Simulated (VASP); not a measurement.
Crystal: As.

```
As
1.0
     4.69391    0.00000    0.00000
    -2.34695    4.06504    0.00000
     0.00000    0.00000    2.87736
As
3
Direct
  0.00000 0.00000 0.00000
  0.33333 0.66667 0.50000
  0.66667 0.33333 0.50000
```

This isn't the form of As at room conditions, which is rhombohedral.

* Program: VASP 6.6.1
* Task: relaxation of cell and atoms
* Functional: PBE
* Potentials or basis: VASP PAW PBE potentials, release 64 (As)
* Cutoff: 600 eV
* k mesh: 8 × 8 × 11
* Occupations: fermi-dirac, width 0.1 eV
* Spin: no spin polarisation

At the start: pressure 4.9 GPa; volume 18.30 Å³/atom.

Q: How do energy, volume and symmetry change on relaxing?

A: Over 7 steps the energy falls by 28.0 meV/atom and the volume is 19.22 Å³/atom (+5.0 %); space group P6/mmm (No. 191, to 0.1 Å) before and after.

Step by step:
```csv
step,energy change (eV),largest force (eV/Å),pressure (GPa),volume (Å³)
1,0.0000,0.0000,4.92,54.90
2,-0.0692,0.0000,-2.26,59.46
3,-0.0755,0.0000,-0.86,58.38
4,-0.0838,0.0000,-0.23,57.86
5,-0.0840,0.0000,-0.12,57.78
6,-0.0840,0.0000,-0.10,57.76
7,-0.0840,0.0000,0.04,57.67
```

Final structure:
```yaml
crystal:
  lattice:
    - [4.85194, 0.00000, 0.00000]
    - [-2.42597, 4.20190, 0.00000]
    - [0.00000, 0.00000, 2.82855]
  atoms:
    - { symbol: As, position: [0.00000, 0.00000, 0.00000] }
    - { symbol: As, position: [0.33333, 0.66667, 0.50000] }
    - { symbol: As, position: [0.66667, 0.33333, 0.50000] }
```

Caveat: an odd number of electrons without spin polarisation forces a metal; a magnetic or distorted state may lie lower.

Run time: the PBE cell relaxation behind this (3 atoms in its input) took 49 s of wall time on one MPI rank of Intel Xeon 6975P-C (Granite Rapids). The command was `mpirun -np 1 vasp_std > vasp.out`. The host was shared with other jobs, which can slow a run.
